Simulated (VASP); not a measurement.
Input of a VASP 6.6.1 run:

Contents of INCAR:

```
PREC = Accurate
ENCUT = 650
EDIFF = 1E-6
ISMEAR = -1
SIGMA = 0.05
LREAL = False
LASPH = True
NELM = 120
ALGO = Normal
ISIF = 2
LWAVE = False
LCHARG = False
GGA = PE
NELECT = 78.0
NBANDS = 54
GGA_COMPAT = False
```

File KPOINTS:

```
Automatic mesh
0
Gamma
  2 1 1
```

The input POSCAR:

```
Li7H6Br2O6
1.0
    5.5961000000      0.0000000000      0.0000000000
    0.0000000000      7.8078690000      0.0000000000
   -0.4693480000      0.0000000000      6.6744480000
Li H Br O
7 6 2 6
Direct
    0.8408655911      0.6962591201     -0.0313883635
    0.5820874278      0.3335993470      0.6741681110
    0.6730210776      0.0063653732      0.7887393834
    0.6087025877      0.7843881602      0.2534591625
    0.4125714416      1.0423970996      0.0543116075
    0.4071429580      0.5684393527      0.0040752434
    0.0741822494      0.2261180355      0.8299412925
    0.8104544324      0.4217411947      0.1778723873
    0.8955887057     -0.0903831763      0.0931163146
    0.8356080162      0.1870804953      0.4745860631
    0.2360922460      0.7755381142      0.2863457772
    0.2544329869      0.9325207685      0.7911665504
    0.2752001683      0.5347041555      0.6143579214
    0.6703722930      0.7515366869      0.5543229942
    0.1637370332      0.2138867852      0.2100548240
    0.7324421393      0.9098769459      0.0292308817
    0.7196371151      0.5496762305      0.1906075229
    0.8346365492      0.2080337157      0.6185380424
    0.2702552244      0.7866679116      0.1433376962
    0.3212773577      0.4676307966      0.7414545742
    0.2967619679      0.0495781884      0.8039016860
```

Potentials or basis: VASP PAW PBE potentials, release 64 (Li_sv, H, Br, O).

The run is started by

```sh
$ cat potpaw_PBE.64/Li_sv/POTCAR potpaw_PBE.64/H/POTCAR potpaw_PBE.64/Br/POTCAR potpaw_PBE.64/O/POTCAR > POTCAR
$ mpirun -np 1 vasp_std > vasp.out
```

Question: What does it give for the largest force?

Answer: 4.591 eV/Å.

Forces on the atoms (eV/Å):
```
Li   0.341 -0.640  0.110
Li  -0.663  0.397 -0.369
Li  -0.220  0.218 -1.291
Li  -0.285 -0.204 -2.266
Li   0.253 -1.212  0.575
Li  -0.266  0.011  0.329
Li   0.663  0.113 -0.856
H   -1.793  3.927  0.546
H    0.209  0.792  0.088
H    0.376 -0.018  0.566
H   -0.079 -0.028 -0.927
H   -0.378 -1.100 -0.440
H    0.333 -0.994  1.769
Br   0.391 -0.015  2.985
Br  -0.661  1.135  0.493
O    0.211  0.058  0.752
O    1.628 -3.653 -2.255
O   -0.865 -0.266  0.725
O   -0.026 -0.337  0.410
O   -0.335  0.624 -0.651
O    1.167  1.192 -0.292
```

Caveat: the k points lie up to 0.94 Å⁻¹ apart, too coarse for converged energies, forces and pressures; the cell carries a net charge on a neutralising background, which shifts energy and pressure; the atoms stand as in a frame of molecular dynamics.

The PBE single point behind this (21 atoms in its input) took 66 s of wall time on one MPI rank of Intel Xeon Platinum 8375C (Ice Lake). The host was shared with other jobs, which can slow a run.
